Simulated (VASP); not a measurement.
# Mg2O (P4/nmm) in VASP: further runs

The runs below take Mg2O through single point, with PBE.

Everything below comes from runs of VASP 6.6.1. Logs are shortened: lines on timing, memory, paths and dates and some standing lists are left out, and cuts for length are marked.

## (1) The cell of the first run

The structure is tetragonal, space group P4/nmm (No. 129). Conventional cell: a = 3.048 Å, b = 3.048 Å, c = 8.955 Å, α = 90.00°, β = 90.00°, γ = 90.00°. Mg (site symmetry 4mm) has 5 O at 2.12 to 2.16 Å within 2.8 Å. Within 3.2 Å of Mg (site symmetry 4mm) lie 1 O at 2.29 Å and 12 Mg at 3.05 to 3.15 Å. Within 2.8 Å of O (site symmetry 4mm) lie 6 Mg at 2.12 to 2.29 Å.

## (2) Single point, PBE

Input file INCAR:

```
SYSTEM = Mg2O
PREC = Accurate
ENCUT = 600
EDIFF = 1E-6
ISMEAR = 0
SIGMA = 0.1
LREAL = .False.
LASPH = .True.
NELM = 120
ALGO = Normal
ISIF = 2
LWAVE = .False.
LCHARG = .True.
GGA = PE
LELF = .True.
LVHAR = .True.
NBANDS = 19
GGA_COMPAT = .False.
```

Input file KPOINTS:

```
regular mesh
0
Gamma
  6 6 2
  0 0 0
```

Input file POSCAR:

```
Mg2O
1.0
    3.0479281956      0.0000000000      0.0000000000
    0.0000000000      3.0479281956      0.0000000000
    0.0000000000      0.0000000000      8.9550534089
Mg O
4 2
Direct
    0.5000000000      0.0000000000      0.1183405525
    0.0000000000      0.5000000000      0.8816594475
    0.0000000000      0.5000000000      0.3748552781
    0.5000000000      0.0000000000      0.6251447219
    0.5000000000      0.0000000000      0.8812472425
    0.0000000000      0.5000000000      0.1187527575
```

Potentials or basis: VASP PAW PBE potentials, release 64 (Mg, O).

The run is started by

```
$ cat potpaw_PBE.64/Mg/POTCAR potpaw_PBE.64/O/POTCAR > POTCAR
$ mpirun -np 1 vasp_std > vasp.out
```

OUTCAR:

```text
SYSTEM = Mg2O
   PREC = Accurate
   ENCUT = 600
   EDIFF = 1E-6
   ISMEAR = 0
   LREAL = .False.
   LASPH = .True.
   NELM = 120
   ISIF = 2
   GGA = PE

 ion  position               nearest neighbor table
   1  0.500  0.000  0.118-   5 2.12   6 2.16   6 2.16   6 2.16   6 2.16   2 3.02   2 3.02   2 3.02
                             2 3.02   3 3.15   3 3.15   3 3.15   3 3.15
   2  0.000  0.500  0.882-   6 2.12   5 2.16   5 2.16   5 2.16   5 2.16   1 3.02   1 3.02   1 3.02
                             1 3.02   4 3.15   4 3.15   4 3.15   4 3.15
   3  0.000  0.500  0.375-   6 2.29   4 3.11   4 3.11   4 3.11   4 3.11   1 3.15   1 3.15   1 3.15
                             1 3.15
   4  0.500  0.000  0.625-   5 2.29   3 3.11   3 3.11   3 3.11   3 3.11   2 3.15   2 3.15   2 3.15
                             2 3.15
   5  0.500  0.000  0.881-   1 2.12   2 2.16   2 2.16   2 2.16   2 2.16   4 2.29
   6  0.000  0.500  0.119-   2 2.12   1 2.16   1 2.16   1 2.16   1 2.16   3 2.29

  LATTYP: Found a simple tetragonal cell.
 ALAT       =     3.0479281956
 C/A-ratio  =     2.9380788635

  Lattice vectors:

 A1 = (   3.0479281956,   0.0000000000,   0.0000000000)
 A2 = (   0.0000000000,   3.0479281956,   0.0000000000)
 A3 = (   0.0000000000,   0.0000000000,   8.9550534089)

Analysis of symmetry for initial positions (statically):
=====================================================================
 Subroutine PRICEL returns:
 Original cell was already a primitive cell.

 Routine SETGRP: Setting up the symmetry group for a
 simple tetragonal supercell.

 Subroutine GETGRP returns: Found 16 space group operations
 (whereof  8 operations were pure point group operations)
 out of a pool of 16 trial point group operations.

The static configuration has the point symmetry D_2d.
 The point group associated with its full space group is D_4h.

Analysis of symmetry for dynamics (positions and initial velocities):
=====================================================================
 Subroutine PRICEL returns:
 Original cell was already a primitive cell.

 Routine SETGRP: Setting up the symmetry group for a
 simple tetragonal supercell.

 Subroutine GETGRP returns: Found 16 space group operations
 (whereof  8 operations were pure point group operations)
 out of a pool of 16 trial point group operations.

The dynamic configuration has the point symmetry D_2d.
 The point group associated with its full space group is D_4h.

 Subroutine INISYM returns: Found 16 space group operations
 (whereof  8 operations are pure point group operations),
 and found     1 'primitive' translations

----------------------------------------------------------------------------------------

                                     Primitive cell

  volume of cell :      83.1912

  direct lattice vectors                    reciprocal lattice vectors
     3.047928196  0.000000000  0.000000000     0.328091719  0.000000000  0.000000000
     0.000000000  3.047928196  0.000000000     0.000000000  0.328091719  0.000000000
     0.000000000  0.000000000  8.955053409     0.000000000  0.000000000  0.111668792

  length of vectors
     3.047928196  3.047928196  8.955053409     0.328091719  0.328091719  0.111668792

  position of ions in fractional coordinates (direct lattice)
     0.500000000  0.000000000  0.118340553
     0.000000000  0.500000000  0.881659447
     0.000000000  0.500000000  0.374855278
     0.500000000  0.000000000  0.625144722
     0.500000000  0.000000000  0.881247243
     0.000000000  0.500000000  0.118752757

  ion indices of the primitive-cell ions
   primitive index   ion index
                 1           1
                 2           2
                 3           3
                 4           4
                 5           5
                 6           6

----------------------------------------------------------------------------------------

 KPOINTS: regular mesh

Automatic generation of k-mesh.
 Grid dimensions read from file:
 generate k-points for:    6    6    2

 Generating k-lattice:

  Cartesian coordinates                     Fractional coordinates (reciprocal lattice)
     0.054681953  0.000000000  0.000000000     0.166666667  0.000000000  0.000000000
     0.000000000  0.054681953  0.000000000     0.000000000  0.166666667  0.000000000
     0.000000000  0.000000000  0.055834396     0.000000000  0.000000000  0.500000000

  Length of vectors
     0.054681953  0.054681953  0.055834396

  Shift w.r.t. Gamma in fractional coordinates (k-lattice)
     0.000000000  0.000000000  0.000000000

 Subroutine IBZKPT returns following result:
 ===========================================

 Found     20 irreducible k-points:

 Following reciprocal coordinates:
            Coordinates               Weight
  0.000000  0.000000  0.000000      1.000000
  0.166667  0.000000  0.000000      4.000000
  0.333333  0.000000  0.000000      4.000000
  0.500000  0.000000  0.000000      2.000000
  0.166667  0.166667  0.000000      4.000000
  0.333333  0.166667  0.000000      8.000000
[... 12 lines left out ...]
  0.500000  0.333333  0.500000      4.000000
  0.500000  0.500000  0.500000      1.000000
   k-points           NKPTS =     20   k-points in BZ     NKDIM =     20   number of bands    NBANDS=     19
   number of dos      NEDOS =    301   number of ions     NIONS =      6
   total plane-waves  NPLWV =  41472
   dimension x,y,z NGX =    24 NGY =   24 NGZ =   72
   dimension x,y,z NGXF=    48 NGYF=   48 NGZF=  144
   ions per type =               4   2
   NGX,Y,Z   is equivalent  to a cutoff of  13.09, 13.09, 13.37 a.u.
   NGXF,Y,Z  is equivalent  to a cutoff of  26.18, 26.18, 26.73 a.u.
 SYSTEM =  Mg2O
   PREC   = accura    normal or accurate (medium, high low for compatibility)
   ISTART =      0    job   : 0-new  1-cont  2-samecut
   ICHARG =      2    charge: 1-file 2-atom 10-const
   ISPIN  =      1    spin polarized calculation?
   LNONCOLLINEAR =      F non collinear calculations
   LSORBIT =      F    spin-orbit coupling
   LASPH  =      T    aspherical Exc in radial PAW
   ENCUT  =  600.0 eV  44.10 Ry    6.64 a.u.   6.09  6.09 17.89*2*pi/ulx,y,z
   NELM   =    120;   NELMIN=  2; NELMDL= -5     # of ELM steps
   EDIFF  = 0.1E-05   stopping-criterion for ELM
   LREAL  =      F    real-space projection
   EDIFFG = 0.1E-04   stopping-criterion for IOM
   NSW    =      0    number of steps for IOM
   IBRION =     -1    ionic relax: 0-MD 1-quasi-New 2-CG
   NFREE  =      0    steps in history (QN), initial steepest desc. (CG)
   ISIF   =      2    stress and relaxation
   ISYM   =      2    0-nonsym 1-usesym 2-fastsym
   POTIM  = 0.5000    time-step for ionic-motion
   TEBEG  =    0.0;   TEEND  =   0.0 temperature during run
   PSTRESS=    0.0 pullay stress
   NELECT =      20.0000    total number of electrons
   NUPDOWN=      -1.0000    fix difference up-down
   EMIN   =  10.00;   EMAX   =-10.00  energy-range for DOS
   EFERMI =   0.00;   METHOD = LEGACY
   ISMEAR =     0;   SIGMA  =   0.10  broadening in eV -4-tet -1-fermi 0-gaus
   EFERMI_NEDOS =   21; number of points for ismear=-14 and -15
   IALGO  =     38    algorithm
   IMIX   =      4    mixing-type and parameters
     AMIX     =   0.40;   BMIX     =  1.00
     AMIX_MAG =   1.60;   BMIX_MAG =  1.00
  volume/ion in A,a.u.               =      13.87        93.57
  Fermi-wavevector in a.u.,A,eV,Ry     =   1.017948  1.923643 14.098605  1.036218
  Thomas-Fermi vector in A             =   2.151378
   LORBIT       =      0    0 simple, 1 ext, 2 COOP (PROOUT), +10 PAW based schemes
   GGA     = PE    functional components
   LHFCALC =     F    Hartree Fock is set to
   AEXX    =    0.0000 exact exchange contribution
   IVDW    =     0    specifies the selected vdW correction
   LEPSILON=     F    determine dielectric tensor
   LRPA    =     F    only Hartree local field effects (RPA)
 non-spin polarized calculation
 Gauss-broadening in eV      SIGMA  =   0.10
  energy-cutoff  :      600.00
  volume of cell :       83.19
 maximum number of plane-waves:      2816
   NGX = 13   NGY = 13   NGZ = 35

 number of electron      20.0000008 magnetization

 Free energy of the ion-electron system (eV)
  ---------------------------------------------------
  ext. energy  EPLUGINS =         0.00000000
  ---------------------------------------------------
  free energy    TOTEN  =       -25.72334981 eV

  energy without entropy =      -25.71734058  energy(sigma->0) =      -25.72034520

 E-fermi :   5.0198     XC(G=0):  -9.7005

 val. band max:        4.6393799291   @ k =   0.3333   0.3333   0.0000
 cond. band min:       5.0385964726   @ k =   0.1667   0.0000   0.0000
 fundamental gap:      0.3992165435
 Fermi energy:         5.0197787351

 k-point     1 :       0.0000    0.0000    0.0000
  band No.  band energies     occupation
      1     -15.4507      2.00000
      2     -14.7278      2.00000
      3      -2.8231      2.00000
      4      -1.3121      2.00000
      5      -0.9656      2.00000
      6       0.1642      2.00000
[... 11 lines left out ...]
     18      13.0856      0.00000
     19      13.9666      0.00000

 k-point     2 :       0.1667    0.0000    0.0000
  band No.  band energies     occupation
      1     -15.3074      2.00000
      2     -14.6656      2.00000
      3      -2.4988      2.00000
      4      -1.5441      2.00000
      5      -0.9623      2.00000
      6      -0.0853      2.00000
[... 11 lines left out ...]
     18      13.7681      0.00000
     19      14.6389      0.00000

 k-point     3 :       0.3333    0.0000    0.0000
  band No.  band energies     occupation
      1     -14.9655      2.00000
      2     -14.5746      2.00000
      3      -2.3492      2.00000
      4      -2.1257      2.00000
      5      -1.3774      2.00000
      6      -0.0958      2.00000
[... 346 lines left out ...]
      1     -14.4472      2.00000
      2     -14.4472      2.00000
      3      -2.1622      2.00000
      4      -2.1622      2.00000
      5      -0.9129      2.00000
      6      -0.9129      2.00000
[... 11 lines left out ...]
     18      10.8600      0.00000
     19      12.4704      0.00000

 k-point    20 :       0.5000    0.5000    0.5000
  band No.  band energies     occupation
      1     -14.3736      2.00000
      2     -14.3736      2.00000
      3      -2.1902      2.00000
      4      -2.1902      2.00000
      5      -0.9015      2.00000
      6      -0.9015      2.00000
[... 11 lines left out ...]
     18      11.0728      0.00000
     19      12.2986      0.00000

------------------------ aborting loop because EDIFF is reached ----------------------------------------

  FORCE on cell =-STRESS in cart. coord.  units (eV):
  Direction    XX          YY          ZZ          XY          YZ          ZX
  --------------------------------------------------------------------------------------
  -------------------------------------------------------------------------------------
  Total       -0.7229116     -0.7229116      0.2187622      0.0000000      0.0000000      0.0000000
  in kB      -13.9225291    -13.9225291      4.2131327      0.0000000      0.0000000      0.0000000
  external PRESSURE =      -7.8773085 kB  Pullay stress =       0.0000000 kB

 VOLUME and BASIS-vectors are now :
 -----------------------------------------------------------------------------
  energy-cutoff  :      600.00
  volume of cell :       83.19
      direct lattice vectors                 reciprocal lattice vectors
     3.047928196  0.000000000  0.000000000     0.328091719  0.000000000  0.000000000
     0.000000000  3.047928196  0.000000000     0.000000000  0.328091719  0.000000000
     0.000000000  0.000000000  8.955053409     0.000000000  0.000000000  0.111668792

 POSITION                                       TOTAL-FORCE (eV/Angst)
 -----------------------------------------------------------------------------------
      1.52396      0.00000      1.05975         0.000000     -0.000000     -0.015653
      0.00000      1.52396      7.89531         0.000000      0.000000      0.015653
      0.00000      1.52396      3.35685         0.000000      0.000000     -0.152804
      1.52396      0.00000      5.59820         0.000000     -0.000000      0.152804
      1.52396      0.00000      7.89162         0.000000     -0.000000     -0.028841
      0.00000      1.52396      1.06344         0.000000     -0.000000      0.028841
 -----------------------------------------------------------------------------------
    total drift:                                0.000000      0.000000     -0.000000

  FREE ENERGIE OF THE ION-ELECTRON SYSTEM (eV)
  ---------------------------------------------------
  free  energy   TOTEN  =       -25.7233498126 eV

  energy  without entropy=      -25.7173405807  energy(sigma->0) =      -25.72034520
```

It took 43 s on 1 thread of Intel Xeon 8481C, shared host; peak memory 0.2 GiB.

What came out:

```
Free energy            : -25.7233 eV
Pressure               : -0.8 GPa
Largest force          : 0.153 eV/Å
Band gap on the k mesh : zero (bands 10 and 11 overlap by 1.13 eV)
```

Forces in eV/Å, atoms in the order of the input:
```
Mg   0.000  0.000 -0.016
Mg   0.000  0.000  0.016
Mg   0.000  0.000 -0.153
Mg   0.000  0.000  0.153
O    0.000  0.000 -0.029
O    0.000  0.000  0.029
```

Stress tensor (GPa, compression positive):
```
-1.39  0.00  0.00
 0.00 -1.39  0.00
 0.00  0.00  0.42
```

Levels at points of the mesh, in eV from the Fermi level:
| k point | band 8 | band 9 | band 10 | band 11 | band 12 | band 13 |
| --- | --- | --- | --- | --- | --- | --- |
| (0.00, 0.00, 0.00) | -4.19 | -4.19 | -2.22 | -0.79 | 4.02 | 4.38 |
| (0.50, 0.00, 0.00) | -4.44 | -2.69 | -2.69 | 0.03 | 0.03 | 3.45 |
| (0.50, 0.50, 0.00) | -5.24 | 0.24 | 0.24 | 0.89 | 0.89 | 2.87 |
| (0.00, 0.00, 0.50) | -4.19 | -4.19 | -3.44 | 0.62 | 2.23 | 5.74 |
| (0.50, 0.00, 0.50) | -4.44 | -2.86 | -2.86 | 0.38 | 0.38 | 2.91 |
| (0.50, 0.50, 0.50) | -5.25 | 0.34 | 0.34 | 0.95 | 0.95 | 2.48 |

## (3) Single point, PBE

This run uses another cell than the first one, of 14.60 Å³/atom.

Input file INCAR:

```
SYSTEM = Mg2O
PREC = Accurate
ENCUT = 600
EDIFF = 1E-6
ISMEAR = 0
SIGMA = 0.2
LREAL = .False.
LASPH = .True.
NELM = 120
ALGO = Normal
ISIF = 2
LWAVE = .False.
LCHARG = .False.
GGA = PE
NBANDS = 19
GGA_COMPAT = .False.
```

Input file KPOINTS:

```
regular mesh
0
Gamma
  4 4 3
  0 0 0
```

Input file POSCAR:

```
Mg2O
1.0
    3.5698557534      0.0000000000      0.0000000000
    0.0000000000      3.5698557534      0.0000000000
    0.0000000000      0.0000000000      6.8739528095
Mg O
4 2
Direct
    0.5000000000      0.5000000000      0.0000000000
    0.0000000000      0.0000000000      0.0000000000
    0.5000000000      0.0000000000      0.3661607921
    0.0000000000      0.5000000000      0.6338392079
    0.5000000000      0.0000000000      0.6524038962
    0.0000000000      0.5000000000      0.3475961038
```

Potentials or basis: VASP PAW PBE potentials, release 64 (Mg, O).

The run is started by

```
$ cat potpaw_PBE.64/Mg/POTCAR potpaw_PBE.64/O/POTCAR > POTCAR
$ mpirun -np 1 vasp_std > vasp.out
```

It took 18 s on 1 thread of Intel Xeon 8481C, shared host; peak memory 0.22 GiB.

Results (log left out):

| Property | Result |
| --- | --- |
| Free energy | -21.6035 eV |
| Pressure | -0.3 GPa |
| Largest force | 0.039 eV/Å |
| Band gap on the k mesh | 0.77 eV (least direct gap 1.00 eV) |

Forces in eV/Å, atoms in the order of the input:
```
Mg   0.000  0.000  0.000
Mg   0.000  0.000  0.000
Mg   0.000  0.000 -0.039
Mg   0.000  0.000  0.039
O    0.000  0.000  0.012
O    0.000  0.000 -0.012
```

Stress tensor (GPa, compression positive):
```
-0.60  0.00  0.00
 0.00 -0.60  0.00
 0.00  0.00  0.40
```

Levels at points of the mesh, in eV from the valence-band top:
```tsv
k point	band 7	band 8	band 9	band 10	band 11	band 12	band 13	band 14
(0.00, 0.00, 0.00)	-3.12	-2.35	-2.35	0.00	1.43	4.38	4.38	4.82
(0.50, 0.00, 0.00)	-2.60	-2.60	-1.43	-1.43	1.96	1.96	4.81	4.81
(0.50, 0.50, 0.00)	-3.32	-3.32	-1.21	-1.21	0.77	0.77	4.30	4.30
```

Caveat: the k points lie up to 0.44 Å⁻¹ apart. A k mesh can miss the band edges.

The gap in the log of VASP goes by the Fermi energy; the results here count the filled bands.